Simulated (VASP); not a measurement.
# Ca7AgF16 (a cell with a defect) in VASP: electric field gradients with r2SCAN

Aim: the electric field gradients of Ca7AgF16 (a cell with a defect) with r2SCAN.

All numbers are computed with VASP 6.6.1; they aren't measurements. Logs are shortened: lines on timing, memory, paths and dates and some standing lists are left out, and cuts for length are marked.

**1. The cell of the first run**

The cell holds a defect, 24 atoms: a = 7.724 Å, b = 7.724 Å, c = 7.724 Å, α = 60.00°, β = 60.00°, γ = 60.00°.

**2. Electric field gradients, r2SCAN, collinear spin**

Contents of POSCAR:

```
Ca7AgF16
1.0
    0.0000000000      5.4620000000      5.4620000000
    5.4620000000      0.0000000000      5.4620000000
    5.4620000000      5.4620000000      0.0000000000
Ag Ca F
1 7 16
Direct
    0.0000000000      0.0000000000      0.0000000000
    0.0000000000      0.0000000000      0.5000000000
    0.0000000000      0.5000000000      0.0000000000
    0.0000000000      0.5000000000      0.5000000000
    0.5000000000      0.0000000000      0.0000000000
    0.5000000000      0.0000000000      0.5000000000
    0.5000000000      0.5000000000      0.0000000000
    0.5000000000      0.5000000000      0.5000000000
    0.1260735899      0.1260735899      0.1260735899
    0.1260735899      0.1260735899      0.6217792303
    0.1260735899      0.6217792303      0.1260735899
    0.1243864175      0.6252045275      0.6252045275
    0.6217792303      0.1260735899      0.1260735899
    0.6252045275      0.1243864175      0.6252045275
    0.6252045275      0.6252045275      0.1243864175
    0.6252045275      0.6252045275      0.6252045275
    0.3747954725      0.3747954725      0.3747954725
    0.3747954725      0.3747954725      0.8756135825
    0.3747954725      0.8756135825      0.3747954725
    0.3782207697      0.8739264101      0.8739264101
    0.8756135825      0.3747954725      0.3747954725
    0.8739264101      0.3782207697      0.8739264101
    0.8739264101      0.8739264101      0.3782207697
    0.8739264101      0.8739264101      0.8739264101
```

Contents of INCAR.step1:

```
  ALGO = Normal
  EDIFF = 1E-5
  ENCUT = 580
  GGA = PE
  GGA_COMPAT = F
  ISMEAR = -1
  ISPIN = 2
  KPAR = 4
  LASPH = T
  LCHARG = F
  LMAXMIX = 4
  LREAL = F
  LWAVE = T
  MAGMOM = 1 0 0 0 0 0 0 0 0 0 0 0 0 0 0 0 0 0 0 0 0 0 0 0
  NBANDS = 118
  NELM = 200
  PREC = Accurate
  SIGMA = 0.01
```

Contents of INCAR.step2:

```
  ALGO = Normal
  EDIFF = 1E-7
  ENCUT = 580
  GGA_COMPAT = F
  ISIF = 2
  ISMEAR = -1
  ISPIN = 2
  ISTART = 1
  KPAR = 4
  LASPH = T
  LCHARG = F
  LEFG = T
  LMAXMIX = 4
  LMIXTAU = T
  LORBIT = 11
  LREAL = F
  LWAVE = F
  MAGMOM = 1 0 0 0 0 0 0 0 0 0 0 0 0 0 0 0 0 0 0 0 0 0 0 0
  METAGGA = R2SCAN
  NBANDS = 118
  NELM = 200
  PREC = Accurate
  SIGMA = 0.01
```

Contents of KPOINTS:

```
k-points
0
Gamma
  3 3 3
```

Potentials or basis: VASP PAW PBE potentials, release 64 (Ag, Ca_sv, F).

Command:

```sh
cat potpaw_PBE.64/Ag/POTCAR potpaw_PBE.64/Ca_sv/POTCAR potpaw_PBE.64/F/POTCAR > POTCAR
cp INCAR.step1 INCAR
mpirun -np 4 vasp_std > vasp.out
cp INCAR.step2 INCAR
mpirun -np 4 vasp_std > vasp.out
```

OUTCAR:

```text
EDIFF = 1E-7
   ENCUT = 580
   ISIF = 2
   ISMEAR = -1
   ISPIN = 2
   ISTART = 1
   LASPH = T
   LORBIT = 11
   LREAL = F
   METAGGA = R2SCAN
   NELM = 200
   PREC = Accurate

 ion  position               nearest neighbor table
   1  0.000  0.000  0.000-  10 2.39  11 2.39  13 2.39  20 2.39  22 2.39  23 2.39   9 2.39  24 2.39

   2  0.000  0.000  0.500-   9 2.36  24 2.36  23 2.36  10 2.36  19 2.36  21 2.36  12 2.36  14 2.36

   3  0.000  0.500  0.000-   9 2.36  24 2.36  22 2.36  11 2.36  18 2.36  21 2.36  12 2.36  15 2.36
[... 13 lines left out ...]
  11  0.126  0.622  0.126-   4 2.36   7 2.36   3 2.36   1 2.39
  12  0.124  0.625  0.625-   2 2.36   3 2.36   4 2.36   8 2.37
  13  0.622  0.126  0.126-   6 2.36   7 2.36   5 2.36   1 2.39
  14  0.625  0.124  0.625-   2 2.36   5 2.36   6 2.36   8 2.37
[... 8 lines left out ...]
  23  0.874  0.874  0.378-   4 2.36   6 2.36   2 2.36   1 2.39
  24  0.874  0.874  0.874-   2 2.36   3 2.36   5 2.36   1 2.39

  LATTYP: Found a face centered cubic cell.
 ALAT       =    10.9240000000

  Lattice vectors:

 A1 = (   0.0000000000,   5.4620000000,   5.4620000000)
 A2 = (   5.4620000000,   0.0000000000,   5.4620000000)
 A3 = (   5.4620000000,   5.4620000000,   0.0000000000)

Analysis of symmetry for initial positions (statically):
=====================================================================
 Subroutine PRICEL returns:
 Original cell was already a primitive cell.

 Routine SETGRP: Setting up the symmetry group for a
 face centered cubic supercell.

 Subroutine GETGRP returns: Found 48 space group operations
 (whereof 48 operations were pure point group operations)
 out of a pool of 48 trial point group operations.

The static configuration has the point symmetry O_h .

Analysis of symmetry for dynamics (positions and initial velocities):
=====================================================================
 Subroutine PRICEL returns:
 Original cell was already a primitive cell.

 Routine SETGRP: Setting up the symmetry group for a
 face centered cubic supercell.

 Subroutine GETGRP returns: Found 48 space group operations
 (whereof 48 operations were pure point group operations)
 out of a pool of 48 trial point group operations.

The dynamic configuration has the point symmetry O_h .

Analysis of structural, dynamic, and magnetic symmetry:
=====================================================================
 Subroutine PRICEL returns:
 Original cell was already a primitive cell.

 Routine SETGRP: Setting up the symmetry group for a
 face centered cubic supercell.

 Subroutine GETGRP returns: Found 48 space group operations
 (whereof 48 operations were pure point group operations)
 out of a pool of 48 trial point group operations.

The overall configuration has the point symmetry O_h .

 Subroutine INISYM returns: Found 48 space group operations
 (whereof 48 operations are pure point group operations),
 and found     1 'primitive' translations

----------------------------------------------------------------------------------------

                                     Primitive cell

  volume of cell :     325.9005

  direct lattice vectors                    reciprocal lattice vectors
     0.000000000  5.462000000  5.462000000    -0.091541560  0.091541560  0.091541560
     5.462000000  0.000000000  5.462000000     0.091541560 -0.091541560  0.091541560
     5.462000000  5.462000000  0.000000000     0.091541560  0.091541560 -0.091541560

  length of vectors
     7.724434478  7.724434478  7.724434478     0.158554633  0.158554633  0.158554633

  position of ions in fractional coordinates (direct lattice)
     0.000000000  0.000000000  0.000000000
     0.000000000  0.000000000  0.500000000
     0.000000000  0.500000000  0.000000000
     0.000000000  0.500000000  0.500000000
     0.500000000  0.000000000  0.000000000
     0.500000000  0.000000000  0.500000000
[... 16 lines left out ...]
     0.873926410  0.873926410  0.378220770
     0.873926410  0.873926410  0.873926410

  ion indices of the primitive-cell ions
   primitive index   ion index
[... 98 lines left out ...]
  Thomas-Fermi vector in A             =   2.500173
   LORBIT       =     11    0 simple, 1 ext, 2 COOP (PROOUT), +10 PAW based schemes
   METAGGA = R2SCAN    functional components
   LHFCALC =     F    Hartree Fock is set to
   AEXX    =    0.0000 exact exchange contribution
   IVDW    =     0    specifies the selected vdW correction
   LEPSILON=     F    determine dielectric tensor
   LRPA    =     F    only Hartree local field effects (RPA)
 spin polarized calculation
  energy-cutoff  :      580.00
  volume of cell :      325.90
 maximum number of plane-waves:     10417
 NGX is ok and might be reduce to    64
   NGX = 31   NGY = 31   NGZ = 31

 number of electron     192.9999956 magnetization       1.0000000

 Free energy of the ion-electron system (eV)
  ---------------------------------------------------
  ext. energy  EPLUGINS =         0.00000000
  ---------------------------------------------------
  free energy    TOTEN  =      -212.35764120 eV

  energy without entropy =     -212.34215842  energy(sigma->0) =     -212.34989981

 E-fermi :  -0.2142     XC(G=0): -10.3174

 val. band max:       -0.2191272510   @ k =  -0.3333   0.3333   0.0000
 cond. band min:      -0.2128833048   @ k =   0.3333   0.0000   0.0000
 fundamental gap:      0.0062439462
 Fermi energy:        -0.2142494938

 spin component 1

 k-point     1 :       0.0000    0.0000    0.0000
  band No.  band energies     occupation
      1     -38.6803      1.00000
      2     -38.6276      1.00000
      3     -38.6084      1.00000
      4     -38.6084      1.00000
      5     -38.6084      1.00000
      6     -38.5970      1.00000
[... 433 lines left out ...]
    107       8.7261      0.00000
    108       8.9051      0.00000
 Fermi energy:        -0.2142494938

 spin component 2

 k-point     1 :       0.0000    0.0000    0.0000
  band No.  band energies     occupation
      1     -38.6802      1.00000
      2     -38.6280      1.00000
      3     -38.6089      1.00000
      4     -38.6089      1.00000
      5     -38.6089      1.00000
      6     -38.5976      1.00000
[... 433 lines left out ...]
    107       8.7287      0.00000
    108       8.9121      0.00000
 [bands above 108 left out]

------------------------ aborting loop because EDIFF is reached ----------------------------------------

  FORCE on cell =-STRESS in cart. coord.  units (eV):
  Direction    XX          YY          ZZ          XY          YZ          ZX
  --------------------------------------------------------------------------------------
  -------------------------------------------------------------------------------------
  Total       -1.6515170     -1.6515170     -1.6515170     -0.0000000     -0.0000000      0.0000000
  in kB       -8.1191124     -8.1191124     -8.1191124     -0.0000000     -0.0000000      0.0000000
  external PRESSURE =      -8.1191124 kB  Pullay stress =       0.0000000 kB

 VOLUME and BASIS-vectors are now :
 -----------------------------------------------------------------------------
  energy-cutoff  :      580.00
  volume of cell :      325.90
      direct lattice vectors                 reciprocal lattice vectors
     0.000000000  5.462000000  5.462000000    -0.091541560  0.091541560  0.091541560
     5.462000000  0.000000000  5.462000000     0.091541560 -0.091541560  0.091541560
     5.462000000  5.462000000  0.000000000     0.091541560  0.091541560 -0.091541560

 POSITION                                       TOTAL-FORCE (eV/Angst)
 -----------------------------------------------------------------------------------
      0.00000      0.00000      0.00000        -0.000000     -0.000000      0.000000
      2.73100      2.73100      0.00000        -0.000000     -0.000000      0.000000
      2.73100      0.00000      2.73100        -0.000000     -0.000000      0.000000
      5.46200      2.73100      2.73100        -0.000000     -0.000000      0.000000
      0.00000      2.73100      2.73100        -0.000000     -0.000000      0.000000
      2.73100      5.46200      2.73100        -0.000000     -0.000000      0.000000
[... 16 lines left out ...]
      6.83923      6.83923      9.54677        -0.070102     -0.070102      0.070102
      9.54677      9.54677      9.54677         0.070102      0.070102      0.070102
 -----------------------------------------------------------------------------------
    total drift:                                0.000000     -0.000000      0.000000

  FREE ENERGIE OF THE ION-ELECTRON SYSTEM (eV)
  ---------------------------------------------------
  free  energy   TOTEN  =      -212.3576412009 eV

  energy  without entropy=     -212.3421584205  energy(sigma->0) =     -212.34989981

 Electric field gradients (V/A^2)
---------------------------------------------------------------------
 ion       V_xx      V_yy      V_zz      V_xy      V_xz      V_yz
---------------------------------------------------------------------
   1       0.000     0.000     0.000     0.001     0.001     0.001
   2       0.164     0.164    -0.329    -0.627     0.000     0.000
   3       0.164    -0.329     0.164     0.000    -0.627     0.000
   4      -0.329     0.164     0.164     0.001     0.001     0.628
   5      -0.329     0.164     0.164     0.000     0.000    -0.627
   6       0.164    -0.329     0.164     0.001     0.628     0.001
[... 16 lines left out ...]
  23       0.000     0.000    -0.001    20.857   -20.862   -20.862
  24      -0.000    -0.000    -0.000    20.858    20.858    20.858
---------------------------------------------------------------------

 Electric field gradients after diagonalization (V/A^2)
 (convention: |V_zz| > |V_xx| > |V_yy|)
----------------------------------------------------------------------
 ion       V_xx      V_yy      V_zz     asymmetry (V_yy - V_xx)/ V_zz
----------------------------------------------------------------------
   1      -0.001    -0.001     0.002       0.000
   2      -0.463    -0.329     0.791       0.169
   3      -0.463    -0.329     0.791       0.169
   4      -0.464    -0.329     0.792       0.170
   5      -0.463    -0.329     0.791       0.169
   6      -0.464    -0.329     0.792       0.170
[... 16 lines left out ...]
  23     -20.863   -20.857    41.720       0.000
  24     -20.858   -20.858    41.715       0.000
----------------------------------------------------------------------

           NMR quadrupolar parameters

 Cq : quadrupolar parameter    Cq=e*Q*V_zz/h
 eta: asymmetry parameters     (V_yy - V_xx)/ V_zz
 Q  : nuclear electric quadrupole moment in mb (millibarn)
----------------------------------------------------------------------
 ion       Cq(MHz)       eta       Q (mb)
----------------------------------------------------------------------
   1       0.000       0.000       1.000
   2       0.002       0.169       1.000
   3       0.002       0.169       1.000
   4       0.002       0.170       1.000
   5       0.002       0.169       1.000
   6       0.002       0.170       1.000
[... 16 lines left out ...]
  23       0.101       0.000       1.000
  24       0.101       0.000       1.000
----------------------------------------------------------------------

 total charge

# of ion       s       p       d       tot
------------------------------------------
    1        0.187   0.168   9.037   9.392
    2        2.017   5.871   0.197   8.085
    3        2.017   5.871   0.197   8.085
    4        2.017   5.871   0.197   8.085
    5        2.017   5.871   0.197   8.085
    6        2.017   5.871   0.197   8.085
[... 16 lines left out ...]
   23        1.735   4.391   0.000   6.126
   24        1.735   4.391   0.000   6.126
--------------------------------------------------
tot         42.056 111.730  10.410 164.197

 magnetization (x)

# of ion       s       p       d       tot
------------------------------------------
    1       -0.002  -0.002   0.577   0.573
    2       -0.000  -0.000  -0.000  -0.001
    3       -0.000  -0.000  -0.000  -0.001
    4       -0.000  -0.000  -0.000  -0.001
    5       -0.000  -0.000  -0.000  -0.001
    6       -0.000  -0.000  -0.000  -0.001
[... 16 lines left out ...]
   23        0.001   0.047   0.000   0.048
   24        0.001   0.047   0.000   0.048
--------------------------------------------------
tot          0.003   0.404   0.574   0.981
```

It took 9.9 min on 4 MPI ranks of Intel Xeon Platinum 8559C (Emerald Rapids), shared host; peak memory 1.1 GiB.

Results:

| Item | Value |
| --- | --- |
| Free energy | -212.3576 eV |
| Pressure | -0.8 GPa |
| Largest force | 0.121 eV/Å |
| Band gap on the k mesh | zero (filled and empty bands overlap) |
| Net moment | 1.00 μB per cell |
| Site moments | Ag +0.57; Ca -0.00, +0.00 (each value once); F +0.05, +0.00 (each value once) μB |
| Largest electric field gradient by atom | Ag +0.0; Ca +0.8, -0.0 (each value once); F +41.7, +1.8 (each value once) V/Å² |
| Valence electrons inside the program's atomic spheres | Ag 9.39; Ca 8.09, 8.08 (each value once); F 6.13, 6.15 (each value once) |

Forces in eV/Å, atoms in the order of the input:
```
Ag   0.000  0.000  0.000
Ca   0.000  0.000  0.000
Ca   0.000  0.000  0.000
Ca   0.000  0.000  0.000
Ca   0.000  0.000  0.000
Ca   0.000  0.000  0.000
Ca   0.000  0.000  0.000
Ca   0.000  0.000  0.000
F   -0.070 -0.070 -0.070
F    0.070  0.070 -0.070
F    0.070 -0.070  0.070
F   -0.017  0.017  0.017
F   -0.070  0.070  0.070
F    0.017 -0.017  0.017
F    0.017  0.017 -0.017
F   -0.017 -0.017 -0.017
F    0.017  0.017  0.017
F   -0.017 -0.017  0.017
F   -0.017  0.017 -0.017
F    0.070 -0.070 -0.070
F    0.017 -0.017 -0.017
F   -0.070  0.070 -0.070
F   -0.070 -0.070  0.070
F    0.070  0.070  0.070
```

Electric field gradients, principal values (V/Å²):
| atom | least | middle | greatest (by size) |
| --- | --- | --- | --- |
| 1 Ag | -0.001 | -0.001 | 0.002 |
| 2 Ca | -0.329 | -0.463 | 0.791 |
| 3 Ca | -0.329 | -0.463 | 0.791 |
| 4 Ca | -0.329 | -0.464 | 0.792 |
| 5 Ca | -0.329 | -0.463 | 0.791 |
| 6 Ca | -0.329 | -0.464 | 0.792 |
| 7 Ca | -0.329 | -0.464 | 0.792 |
| 8 Ca | -0.001 | -0.001 | 0.001 |
| 9 F | -20.858 | -20.858 | 41.715 |
| 10 F | -20.857 | -20.863 | 41.720 |
| 11 F | -20.857 | -20.863 | 41.720 |
| 12 F | -0.875 | -0.881 | 1.757 |
| 13 F | -20.857 | -20.863 | 41.720 |
| 14 F | -0.875 | -0.881 | 1.757 |
| 15 F | -0.875 | -0.881 | 1.757 |
| 16 F | -0.875 | -0.875 | 1.750 |
| 17 F | -0.875 | -0.875 | 1.750 |
| 18 F | -0.875 | -0.881 | 1.757 |
| 19 F | -0.875 | -0.881 | 1.757 |
| 20 F | -20.857 | -20.863 | 41.720 |
| 21 F | -0.875 | -0.881 | 1.757 |
| 22 F | -20.857 | -20.863 | 41.720 |
| 23 F | -20.857 | -20.863 | 41.720 |
| 24 F | -20.858 | -20.858 | 41.715 |

Caveat: without QUAD_EFG the Cq values of the log hold for a quadrupole moment of 1 mb, not for the nuclei; the PAW data sets were made with another functional, which shifts forces and pressure a little.
